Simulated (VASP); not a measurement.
Write the native input for VASP 6.6.1 that does the following.

| Property | Result |
| --- | --- |
| Task | electric field gradients |
| Functional | PBE |
| Potentials or basis | VASP PAW PBE potentials, release 64 (Cu) |
| Cutoff | 520 eV |
| k mesh | 16 × 16 × 16 |
| Occupations | fermi-dirac, width 0.08 eV |
| Spin | no spin polarisation |
| Dipole correction | no |
| Further INCAR settings | ALGO = Normal; EDIFF = 1e-08; NBANDS = 12 |

The structure of Cu lies in POSCAR:

```
Cu
1.0
   -1.4329328528      1.4329328528      1.4329328528
    1.4329328528     -1.4329328528      1.4329328528
    1.4329328528      1.4329328528     -1.4329328528
Cu
1
Direct
    0.0000000000      0.0000000000      0.0000000000
```

This cell differs from its parent crystal: volume scaled by 0.98.

One way to write it, as run:

INCAR

```
ALGO     = Normal         # electronic algorithm
EDIFF    = 1E-8           # SCF threshold, eV
ENCUT    = 520            # plane-wave cutoff, eV
GGA      = PE             # functional
ISIF     = 2              # what is computed and relaxed
ISMEAR   = -1             # smearing method
LASPH    = True           # aspherical terms in the spheres
LCHARG   = False          # write CHGCAR
LEFG     = True         
LREAL    = False          # projectors in reciprocal space
LWAVE    = False          # write WAVECAR
NBANDS   = 12             # bands
NELM     = 60             # most SCF steps
PREC     = Accurate       # precision mode
SIGMA    = 0.08           # smearing width, eV
```

KPOINTS

```
k-points
0
Gamma
  16 16 16
```

Potentials or basis: VASP PAW PBE potentials, release 64 (Cu).

Run with:

```sh
$ cat potpaw_PBE.64/Cu/POTCAR > POTCAR
$ mpirun -np 1 vasp_std > vasp.out
```

Results of the run:

```json
{
 "Pressure": "3.5 GPa"
}
```

Caveat: without QUAD_EFG the Cq values of the log hold for a quadrupole moment of 1 mb, not for the nuclei.

Run time: 26 s on 1 thread of Intel(R) Xeon(R) Platinum 8259CL CPU @ 2.50GHz (Skylake/Cascade Lake), with other jobs on the host, peak memory 0.13 GiB.
